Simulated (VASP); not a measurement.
The system is InAs.

```
CELL_PARAMETERS angstrom
0.07636 3.05459 3.05459
3.05459 0.07636 3.05459
3.13096 3.13096 0.00000
ATOMIC_POSITIONS crystal
In 0.00418 0.00418 0.99582
As 0.24582 0.24582 0.25418
```

This cell differs from its parent crystal: shear xy strain +5.0%.

Base run:

| Property | Result |
| --- | --- |
| Program | VASP 6.6.1 |
| Functional | r2SCAN |
| Potentials or basis | VASP PAW PBE potentials, release 64 (In_d, As) |
| Cutoff | 520 eV |
| k mesh | 8 × 8 × 8 |
| Occupations | gaussian, width 0.01 eV |
| Spin | no spin polarisation |

Its results: band gap on the k mesh 0.06 eV; pressure 0.1 GPa; largest force 0.006 eV/Å.

Question: The run is repeated on the same cell with these changes: functional from r2SCAN to PBE; occupations from gaussian, width 0.01 eV to fermi-dirac, width 0.02 eV. What comes out?

Answer: Band gap on the k mesh 0.16 eV; pressure 2.1 GPa; largest force 0.016 eV/Å.

Caveats: spin-orbit coupling is left out, which moves the levels of the heavy elements; the PAW data sets were made with another functional, which shifts forces and pressure a little (at least some runs).

Wall time of the runs with 2 atoms in the input: PBE single point, 77 s; r2SCAN single point, 4.9 min. They ran on one MPI rank of Intel Xeon 8259CL. Launch command: `mpirun -np 1 vasp_std > vasp.out`. The times give a sense of scale, and aren't a controlled comparison. The hosts were shared with other jobs, which can slow a run.
